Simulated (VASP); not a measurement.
# Rh (Cmcm) in VASP: further runs, part 2 of 2

VASP 6.6.1. Earlier steps stand in the parts before.

## (3) Single point, LDA (atom 1 (Rh) moved by (+0.300, +0.000) A along y and z)

Contents of INCAR:

```
SYSTEM = Rh
  PREC = Accurate
  ENCUT = 520
  EDIFF = 1E-7
  ISMEAR = 0
  SIGMA = 0.15
  LREAL = .False.
  LASPH = .True.
  NELM = 60
  ALGO = Fast
  ISIF = 2
  LWAVE = .False.
  LCHARG = .False.
  GGA = CA
  NBANDS = 22
```

Contents of KPOINTS:

```
regular mesh
0
Gamma
  21 21 12
  0 0 0
```

Contents of POSCAR:

```
Rh
1.0
    2.7309790422      0.0000000000      0.0000000000
   -1.3654895211      2.3650972278      0.0000000000
    0.0000000000      0.0000000000      4.4284890000
Rh
2
Direct
    0.7300890064      0.4601780129      0.7500000000
    0.3333333333      0.6666666667      0.2500000000
```

Potentials or basis: VASP PAW LDA potentials, release 64 (Rh_pv).

Command:

```
$ cat potpaw_LDA.64/Rh_pv/POTCAR > POTCAR
$ mpirun -np 1 vasp_std > vasp.out
```

OUTCAR:

```text
SYSTEM = Rh
   PREC = Accurate
   ENCUT = 520
   EDIFF = 1E-7
   ISMEAR = 0
   LREAL = .False.
   LASPH = .True.
   NELM = 60
   ISIF = 2
   GGA = CA

 ion  position               nearest neighbor table
   1  0.730  0.460  0.750-   2 2.65   2 2.65   2 2.65   2 2.65   2 2.90   2 2.90
   2  0.333  0.667  0.250-   1 2.65   1 2.65   1 2.65   1 2.65   1 2.90   1 2.90

  LATTYP: Found a hexagonal cell.
 ALAT       =     2.7309790422
 C/A-ratio  =     1.6215756077

  Lattice vectors:

 A1 = (   2.7309790422,   0.0000000000,   0.0000000000)
 A2 = (  -1.3654895211,   2.3650972278,   0.0000000000)
 A3 = (   0.0000000000,   0.0000000000,   4.4284890000)

Analysis of symmetry for initial positions (statically):
=====================================================================
 Subroutine PRICEL returns:
 Original cell was already a primitive cell.

 Routine SETGRP: Setting up the symmetry group for a
 hexagonal supercell.

 Subroutine GETGRP returns: Found  8 space group operations
 (whereof  2 operations were pure point group operations)
 out of a pool of 24 trial point group operations.

The static configuration has the point symmetry C_1h.
 The point group associated with its full space group is D_2h.

Analysis of symmetry for dynamics (positions and initial velocities):
=====================================================================
 Subroutine PRICEL returns:
 Original cell was already a primitive cell.

 Routine SETGRP: Setting up the symmetry group for a
 hexagonal supercell.

 Subroutine GETGRP returns: Found  8 space group operations
 (whereof  2 operations were pure point group operations)
 out of a pool of 24 trial point group operations.

The dynamic configuration has the point symmetry C_1h.
 The point group associated with its full space group is D_2h.

 Subroutine INISYM returns: Found  8 space group operations
 (whereof  2 operations are pure point group operations),
 and found     1 'primitive' translations

[... 109 lines left out ...]
   ISMEAR =     0;   SIGMA  =   0.15  broadening in eV -4-tet -1-fermi 0-gaus
   EFERMI_NEDOS =   21; number of points for ismear=-14 and -15
   IALGO  =     68    algorithm
   IMIX   =      4    mixing-type and parameters
     AMIX     =   0.40;   BMIX     =  1.00
     AMIX_MAG =   1.60;   BMIX_MAG =  1.00
  volume/ion in A,a.u.               =      14.30        96.51
  Fermi-wavevector in a.u.,A,eV,Ry     =   1.663314  3.143208 37.642066  2.766614
  Thomas-Fermi vector in A             =   2.750053
   LORBIT       =      0    0 simple, 1 ext, 2 COOP (PROOUT), +10 PAW based schemes
   GGA     = CA    functional components
   LHFCALC =     F    Hartree Fock is set to
   AEXX    =    0.0000 exact exchange contribution
   IVDW    =     0    specifies the selected vdW correction
   LEPSILON=     F    determine dielectric tensor
   LRPA    =     F    only Hartree local field effects (RPA)
 non-spin polarized calculation
 RMM-DIIS sequential band-by-band and
 Gauss-broadening in eV      SIGMA  =   0.15
  energy-cutoff  :      520.00
  volume of cell :       28.60
 maximum number of plane-waves:       786
   NGX = 11   NGY = 11   NGZ = 17

 number of electron      30.0000005 magnetization

 Free energy of the ion-electron system (eV)
  ---------------------------------------------------
  ext. energy  EPLUGINS =         0.00000000
  ---------------------------------------------------
  free energy    TOTEN  =       -17.04337752 eV

  energy without entropy =      -17.00144429  energy(sigma->0) =      -17.02241090

 E-fermi :  11.0221     XC(G=0): -14.0943

 val. band max:       11.0206887868   @ k =   0.4762   0.2857   0.1667
 cond. band min:      11.0235995184   @ k =   0.3810  -0.0000   0.1667
 fundamental gap:      0.0029107316
 Fermi energy:        11.0220628806

 k-point     1 :       0.0000    0.0000    0.0000
  band No.  band energies     occupation
      1     -35.7712      2.00000
      2     -35.2507      2.00000
      3     -35.0907      2.00000
      4     -35.0617      2.00000
      5     -35.0601      2.00000
      6     -35.0456      2.00000
[... 589 lines left out ...]
     21      28.8452      0.00000
     22      29.5214      0.00000

 [... further k-points ...]

------------------------ aborting loop because EDIFF is reached ----------------------------------------

  FORCE on cell =-STRESS in cart. coord.  units (eV):
  Direction    XX          YY          ZZ          XY          YZ          ZX
  --------------------------------------------------------------------------------------
  -------------------------------------------------------------------------------------
  Total       -3.0209469     -3.3551359     -2.4778459      0.0000000      0.0000000      0.0000000
  in kB     -169.2118386   -187.9307129   -138.7912032      0.0000000      0.0000000      0.0000000
  external PRESSURE =    -165.3112516 kB  Pullay stress =       0.0000000 kB

 VOLUME and BASIS-vectors are now :
 -----------------------------------------------------------------------------
  energy-cutoff  :      520.00
  volume of cell :       28.60
      direct lattice vectors                 reciprocal lattice vectors
     2.730979042  0.000000000  0.000000000     0.366169049  0.211407799  0.000000000
    -1.365489521  2.365097228  0.000000000     0.000000000  0.422815599  0.000000000
     0.000000000  0.000000000  4.428489000     0.000000000  0.000000000  0.225810655

 POSITION                                       TOTAL-FORCE (eV/Angst)
 -----------------------------------------------------------------------------------
      1.36549      1.08837      3.32137         0.000000     -0.811430      0.000000
     -0.00000      1.57673      1.10712        -0.000000      0.811430     -0.000000
 -----------------------------------------------------------------------------------
    total drift:                               -0.000000      0.000002      0.000000

  FREE ENERGIE OF THE ION-ELECTRON SYSTEM (eV)
  ---------------------------------------------------
  free  energy   TOTEN  =       -17.0433775167 eV

  energy  without entropy=      -17.0014442926  energy(sigma->0) =      -17.02241090
```

It took 7.8 min on 1 thread of Oxide Virtual Turin-like, shared host; peak memory 0.42 GiB.

Results:

```
Free energy            : -17.0434 eV
Pressure               : -16.5 GPa
Largest force          : 0.811 eV/Å
Band gap on the k mesh : zero (bands 15 and 16 overlap by 2.18 eV)
```

Forces on the atoms (eV/Å):
```
Rh   0.000 -0.811  0.000
Rh   0.000  0.811  0.000
```

Stress tensor (GPa, compression positive):
```
-16.92   0.00   0.00
  0.00 -18.79   0.00
  0.00   0.00 -13.88
```

Caveat: the cell differs from its parent crystal (atom 1 (Rh) moved by (+0.300, +0.000) A along y and z); the cell stands under tension.
